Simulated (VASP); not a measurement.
**SnTe: single point with r2SCAN**

SnTe:

```
Sn Te
1.0
     0.00000    3.18933    3.06176
     3.18933    0.00000    3.06176
     3.18933    3.18933    0.00000
Sn Te
1 1
Direct
  0.00000 0.00000 0.00000
  0.50000 0.50000 0.50000
```

This cell differs from its parent crystal: uniaxial z strain -4.0%.

```json
{
  "Program": "VASP 6.6.1",
  "Task": "single point",
  "Functional": "r2SCAN",
  "Potentials or basis": "VASP PAW PBE potentials, release 64 (Sn_d, Te)",
  "Cutoff": "550 eV",
  "k mesh": "8 × 8 × 8",
  "Occupations": "fermi-dirac, width 0.02 eV",
  "Spin": "no spin polarisation"
}
```

| Property | Result |
| --- | --- |
| Pressure | 2.0 GPa |
| Band gap on the k mesh | 0.12 eV |

Stress tensor (GPa, compression positive):
```
-0.01  0.00  0.00
 0.00 -0.01  0.00
 0.00  0.00  6.03
```

Levels at points of the mesh, in eV from the valence-band top:
```
           k point  band 6  band 7  band 8  band 9  band 10  band 11  band 12  band 13  band 14  band 15
(0.00, 0.00, 0.00)  -13.56   -4.72   -2.84   -2.36    -2.36     3.08     3.08     4.17     4.85     4.85
(0.50, 0.00, 0.00)  -12.19   -8.87   -2.21   -2.11     0.00     0.12     0.16     0.45     8.20     8.89
(0.50, 0.50, 0.00)  -11.70   -6.97   -6.10   -4.24    -4.24     2.20     5.01     5.01     7.22     9.17
(0.50, 0.00, 0.50)  -11.94   -6.68   -6.01   -4.38    -3.88     2.33     4.61     5.79     6.51     9.09
```

It took 3.4 min on 1 thread of Intel Xeon 8481C (shared host), peak memory 0.26 GiB.

Caveat: the cell differs from its parent crystal (uniaxial z strain -4.0%); the stress differs along the axes, from -0 to 6 GPa; semilocal functionals underestimate gaps, and a narrow one can read as zero; the PAW data sets were made with another functional, which shifts forces and pressure a little; spin-orbit coupling is left out, which moves the levels of the heavy elements. A k mesh can miss the band edges.
